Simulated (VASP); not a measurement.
Set up this calculation in VASP 6.6.1, as the native input.

```
Task                   : single point
Functional             : PBEsol
Potentials or basis    : VASP PAW PBE potentials, release 64 (N_h)
Cutoff                 : 1330 eV
k mesh                 : 7 × 7 × 4, shifted
Occupations            : gaussian, width 0.01 eV
Spin                   : no spin polarisation
Dipole correction      : no
Further INCAR settings : ALGO = Normal; EDIFF = 1e-06; NBANDS = 18
```

The structure of N lies in POSCAR:

```
N
1.0
    4.1672328100      0.0000000000      0.0000000000
   -2.0836164100      3.6089294800      0.0000000000
    0.0000000000      0.0000000000      7.0060035100
N
4
Direct
    0.3333333333      0.6666666667      0.3289300400
    0.3367969643      0.6735939287      0.1710699600
    0.6666666667      0.3333333333      0.8289300400
    0.6666666667      0.3333333333      0.6710699600
```

One way to write it, as run:

INCAR

```
SYSTEM = N
PREC = Accurate
ENCUT = 1330
EDIFF = 1E-6
ISMEAR = 0
SIGMA = 0.01
LREAL = .False.
LASPH = .True.
NELM = 120
ALGO = Normal
ISIF = 2
LWAVE = .False.
LCHARG = .False.
GGA = PS
NBANDS = 18
GGA_COMPAT = .False.
```

KPOINTS

```
Automatic mesh
0
Gamma
  7 7 4
  0 0 0.5
```

Potentials or basis: VASP PAW PBE potentials, release 64 (N_h).

Command:

```sh
$ cat potpaw_PBE.64/N_h/POTCAR > POTCAR
$ mpirun -np 1 vasp_std > vasp.out
```

Results of the run:

* Pressure: -0.7 GPa
* Largest force: 0.708 eV/Å
* Band gap on the k mesh: 7.12 eV (least direct gap 7.37 eV)

Caveat: this functional lacks dispersion, which holds the molecules together, so the pressure and a relaxed volume are unreliable; the PAW data sets were made with another functional, which shifts forces and pressure a little; a shifted mesh leaves out Γ, where band edges can lie.

Run time: 6 min on 1 thread of Intel(R) Xeon(R) Platinum 8259CL CPU @ 2.50GHz (Skylake/Cascade Lake), on a shared host, peak memory 0.67 GiB.
